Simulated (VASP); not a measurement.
# Fe in VASP: single point with PBE

Aim: the single point of Fe with PBE.

Everything below comes from runs of VASP 6.6.1. Logs are shortened: lines on timing, memory, paths and dates and some standing lists are left out, and cuts for length are marked.

## 1. The cell of the first run

The cell holds a slab with vacuum, 1 atom: a = 2.550 Å, b = 2.550 Å, c = 12.000 Å, α = 90.00°, β = 90.00°, γ = 90.00°.

## 2. Single point, PBE, non-collinear spin, typed start, spin-orbit coupling

INCAR

```
SYSTEM = Fe
PREC = Accurate
ENCUT = 520
EDIFF = 1E-6
ISMEAR = -1
SIGMA = 0.1
LREAL = .False.
LASPH = .True.
NELM = 200
ALGO = Normal
ISIF = 2
LWAVE = .False.
LCHARG = .False.
LNONCOLLINEAR = .True.
MAGMOM = 2.121 0 2.121
LORBIT = 11
LSORBIT = .True.
GGA_COMPAT = .False.
LORBMOM = .True.
LMAXMIX = 4
GGA = PE
NBANDS = 19
NELMDL = -8
```

KPOINTS

```
Automatic mesh
0
Gamma
  4 4 1
  0 0 0
```

POSCAR

```
Fe
1.0
    2.5500000000      0.0000000000      0.0000000000
    0.0000000000      2.5500000000      0.0000000000
    0.0000000000      0.0000000000     12.0000000000
Fe
1
Direct
    0.0000000000      0.0000000000      0.5000000000
```

Potentials or basis: VASP PAW PBE potentials, release 64 (Fe).

The run is started by

```bash
> cat potpaw_PBE.64/Fe/POTCAR > POTCAR
> mpirun -np 1 vasp_ncl > vasp.out
```

OUTCAR:

```text
SYSTEM = Fe
   PREC = Accurate
   ENCUT = 520
   EDIFF = 1E-6
   ISMEAR = -1
   LREAL = .False.
   LASPH = .True.
   NELM = 200
   ISIF = 2
   LNONCOLLINEAR = .True.
   LORBIT = 11
   LSORBIT = .True.
   GGA = PE
   NELMDL = -8

 ion  position               nearest neighbor table
   1  0.000  0.000  0.500-

  LATTYP: Found a simple tetragonal cell.
 ALAT       =     2.5500000000
 C/A-ratio  =     4.7058823529

  Lattice vectors:

 A1 = (   2.5500000000,   0.0000000000,   0.0000000000)
 A2 = (   0.0000000000,   2.5500000000,   0.0000000000)
 A3 = (   0.0000000000,   0.0000000000,  12.0000000000)

Analysis of symmetry for initial positions (statically):
=====================================================================
 Subroutine PRICEL returns:
 Original cell was already a primitive cell.

 Routine SETGRP: Setting up the symmetry group for a
 simple tetragonal supercell.

 Subroutine GETGRP returns: Found 16 space group operations
 (whereof 16 operations were pure point group operations)
 out of a pool of 16 trial point group operations.

The static configuration has the point symmetry D_4h.

Analysis of symmetry for dynamics (positions and initial velocities):
=====================================================================
 Subroutine PRICEL returns:
 Original cell was already a primitive cell.

 Routine SETGRP: Setting up the symmetry group for a
 simple tetragonal supercell.

 Subroutine GETGRP returns: Found 16 space group operations
 (whereof 16 operations were pure point group operations)
 out of a pool of 16 trial point group operations.

The dynamic configuration has the point symmetry D_4h.

Analysis of structural, dynamic, and magnetic symmetry:
=====================================================================
 Subroutine PRICEL returns:
 Original cell was already a primitive cell.

 Routine SETGRP: Setting up the symmetry group for a
 simple tetragonal supercell.

 Subroutine GETGRP returns: Found  2 space group operations
 (whereof  2 operations were pure point group operations)
 out of a pool of 16 trial point group operations.

The overall configuration has the point symmetry S_2 .

 Subroutine INISYM returns: Found  2 space group operations
 (whereof  2 operations are pure point group operations),
 and found     1 'primitive' translations

----------------------------------------------------------------------------------------

                                     Primitive cell

  volume of cell :      78.0300

  direct lattice vectors                    reciprocal lattice vectors
     2.550000000  0.000000000  0.000000000     0.392156863  0.000000000  0.000000000
     0.000000000  2.550000000  0.000000000     0.000000000  0.392156863  0.000000000
     0.000000000  0.000000000 12.000000000     0.000000000  0.000000000  0.083333333

  length of vectors
     2.550000000  2.550000000 12.000000000     0.392156863  0.392156863  0.083333333

  position of ions in fractional coordinates (direct lattice)
     0.000000000  0.000000000  0.500000000

  ion indices of the primitive-cell ions
   primitive index   ion index
                 1           1

----------------------------------------------------------------------------------------

 KPOINTS: Automatic mesh

Automatic generation of k-mesh.
 Grid dimensions read from file:
 generate k-points for:    4    4    1

 Generating k-lattice:

  Cartesian coordinates                     Fractional coordinates (reciprocal lattice)
     0.098039216  0.000000000  0.000000000     0.250000000  0.000000000  0.000000000
     0.000000000  0.098039216  0.000000000     0.000000000  0.250000000  0.000000000
     0.000000000  0.000000000  0.083333333     0.000000000  0.000000000  1.000000000

  Length of vectors
     0.098039216  0.098039216  0.083333333

  Shift w.r.t. Gamma in fractional coordinates (k-lattice)
[... 31 lines left out ...]
   ISPIN  =      1    spin polarized calculation?
   LNONCOLLINEAR =      T non collinear calculations
   LSORBIT =      T    spin-orbit coupling
   LASPH  =      T    aspherical Exc in radial PAW
   ENCUT  =  520.0 eV  38.22 Ry    6.18 a.u.   4.74  4.74 22.31*2*pi/ulx,y,z
   NELM   =    200;   NELMIN=  2; NELMDL= -8     # of ELM steps
   EDIFF  = 0.1E-05   stopping-criterion for ELM
   LREAL  =      F    real-space projection
   EDIFFG = 0.1E-04   stopping-criterion for IOM
   NSW    =      0    number of steps for IOM
   IBRION =     -1    ionic relax: 0-MD 1-quasi-New 2-CG
   NFREE  =      0    steps in history (QN), initial steepest desc. (CG)
   ISIF   =      2    stress and relaxation
   ISYM   =      2    0-nonsym 1-usesym 2-fastsym
   POTIM  = 0.5000    time-step for ionic-motion
   TEBEG  =    0.0;   TEEND  =   0.0 temperature during run
   PSTRESS=    0.0 pullay stress
   NELECT =       8.0000    total number of electrons
   NUPDOWN=      -1.0000    fix difference up-down
   EMIN   =  10.00;   EMAX   =-10.00  energy-range for DOS
   EFERMI =   0.00;   METHOD = LEGACY
   ISMEAR =    -1;   SIGMA  =   0.10  broadening in eV -4-tet -1-fermi 0-gaus
   EFERMI_NEDOS =   21; number of points for ismear=-14 and -15
   IALGO  =     38    algorithm
   IMIX   =      4    mixing-type and parameters
     AMIX     =   0.40;   BMIX     =  1.00
     AMIX_MAG =   1.60;   BMIX_MAG =  1.00
  volume/ion in A,a.u.               =      78.03       526.57
  Fermi-wavevector in a.u.,A,eV,Ry     =   0.766216  1.447937  7.987793  0.587086
  Thomas-Fermi vector in A             =   1.866506
   LORBIT       =     11    0 simple, 1 ext, 2 COOP (PROOUT), +10 PAW based schemes
   GGA     = PE    functional components
   LHFCALC =     F    Hartree Fock is set to
   AEXX    =    0.0000 exact exchange contribution
   IVDW    =     0    specifies the selected vdW correction
   LEPSILON=     F    determine dielectric tensor
   LRPA    =     F    only Hartree local field effects (RPA)
  energy-cutoff  :      520.00
  volume of cell :       78.03
 maximum number of plane-waves:      4236
 NGX is ok and might be reduce to    20
   NGX =  9   NGY =  9   NGZ = 45

 number of electron       7.9999997 magnetization       2.2008349     -0.0000008      2.2197220

 number of electron       7.9999997 magnetization       2.2004135      0.0000039      2.2201450

 Free energy of the ion-electron system (eV)
  ---------------------------------------------------
  ext. energy  EPLUGINS =         0.00000000
  ---------------------------------------------------
  free energy    TOTEN  =        -6.28844239 eV

  energy without entropy =       -6.23631631  energy(sigma->0) =       -6.26237935

 E-fermi :  -2.5603     XC(G=0):  -3.6064

 val. band max:       -2.5695594845   @ k =   0.2500   0.2500   0.0000
 cond. band min:      -2.3276184272   @ k =   0.0000   0.0000   0.0000
 fundamental gap:      0.2419410573
 Fermi energy:        -2.5603414359

 k-point     1 :       0.0000    0.0000    0.0000
  band No.  band energies     occupation
      1      -7.8672      1.00000
      2      -7.2327      1.00000
      3      -6.0671      1.00000
      4      -5.5677      1.00000
      5      -4.2524      1.00000
      6      -4.2077      1.00000
[... 197 lines left out ...]
      6      -2.8448      0.94505
[... 11 lines left out ...]
     18       8.5882      0.00000
     19       9.0004      0.00000

------------------------ aborting loop because EDIFF is reached ----------------------------------------

  FORCE on cell =-STRESS in cart. coord.  units (eV):
  Direction    XX          YY          ZZ          XY          YZ          ZX
  --------------------------------------------------------------------------------------
  -------------------------------------------------------------------------------------
  Total       -2.0487319     -2.0496063      0.0006861      0.0001186      0.0000755     -0.0006213
  in kB      -42.0662793    -42.0842337      0.0140867      0.0024345      0.0015493     -0.0127574
  external PRESSURE =     -28.0454755 kB  Pullay stress =       0.0000000 kB

 VOLUME and BASIS-vectors are now :
 -----------------------------------------------------------------------------
  energy-cutoff  :      520.00
  volume of cell :       78.03
      direct lattice vectors                 reciprocal lattice vectors
     2.550000000  0.000000000  0.000000000     0.392156863  0.000000000  0.000000000
     0.000000000  2.550000000  0.000000000     0.000000000  0.392156863  0.000000000
     0.000000000  0.000000000 12.000000000     0.000000000  0.000000000  0.083333333

 POSITION                                       TOTAL-FORCE (eV/Angst)
 -----------------------------------------------------------------------------------
      0.00000      0.00000      6.00000         0.000000      0.000000      0.000000
 -----------------------------------------------------------------------------------
    total drift:                                0.000000      0.000000     -0.000000

  FREE ENERGIE OF THE ION-ELECTRON SYSTEM (eV)
  ---------------------------------------------------
  free  energy   TOTEN  =        -6.2884423897 eV

  energy  without entropy=       -6.2363163091  energy(sigma->0) =       -6.26237935

 orbital moment (x)

 # of ion     p       d       tot
 ----------------------------------------
  1        -0.000   0.062   0.062
 ----------------------------------------
           -0.000   0.062   0.062

 orbital moment (y)

 # of ion     p       d       tot
 ----------------------------------------
  1        -0.000  -0.000  -0.000
 ----------------------------------------
           -0.000  -0.000  -0.000

 orbital moment (z)

 # of ion     p       d       tot
 ----------------------------------------
  1        -0.001   0.072   0.071
 ----------------------------------------
           -0.001   0.072   0.071

 Spin-Orbit-Coupling matrix elements

 Ion:    1  E_soc:     -0.0120233
 l=   1
     0.0000000    -0.0000929    -0.0001545
    -0.0000929     0.0000000    -0.0001028
    -0.0001545    -0.0001028     0.0000000
 l=   2
     0.0000000    -0.0003918     0.0000000    -0.0003118    -0.0013003
    -0.0003918     0.0000000    -0.0011055    -0.0004609    -0.0004326
     0.0000000    -0.0011055     0.0000000    -0.0012831     0.0000000
    -0.0003118    -0.0004609    -0.0012831     0.0000000    -0.0003753
    -0.0013003    -0.0004326     0.0000000    -0.0003753     0.0000000
 l=   3
     0.0000000     0.0000000     0.0000000     0.0000000     0.0000000     0.0000000     0.0000000
     0.0000000     0.0000000     0.0000000     0.0000000     0.0000000     0.0000000     0.0000000
     0.0000000     0.0000000     0.0000000     0.0000000     0.0000000     0.0000000     0.0000000
     0.0000000     0.0000000     0.0000000     0.0000000     0.0000000     0.0000000     0.0000000
     0.0000000     0.0000000     0.0000000     0.0000000     0.0000000     0.0000000     0.0000000
     0.0000000     0.0000000     0.0000000     0.0000000     0.0000000     0.0000000     0.0000000
     0.0000000     0.0000000     0.0000000     0.0000000     0.0000000     0.0000000     0.0000000

 total charge

# of ion       s       p       d       tot
------------------------------------------
    1        0.452   0.196   6.117   6.765

 magnetization (x)

# of ion       s       p       d       tot
------------------------------------------
    1        0.036  -0.005   2.124   2.155

 magnetization (y)

# of ion       s       p       d       tot
------------------------------------------
    1        0.000   0.000   0.000   0.000

 magnetization (z)

# of ion       s       p       d       tot
------------------------------------------
    1        0.036  -0.005   2.144   2.176
```

Run time: 3.1 min. Hardware: 1 thread of Intel Xeon (Emerald Rapids), shared host; peak memory 0.33 GiB.

Results:

```yaml
Free_energy: -6.2884 eV
Net_moment: 3.13 μB per cell
Valence_electrons_inside_the_program's_atomic_spheres: Fe 6.76
```

Moments on the atoms (μB; x, y, z):
```
Fe  2.15 0.00 2.18
```

Caveat: the k points lie up to 0.62 Å⁻¹ apart; there is no dipole correction, which matters where the two faces differ.
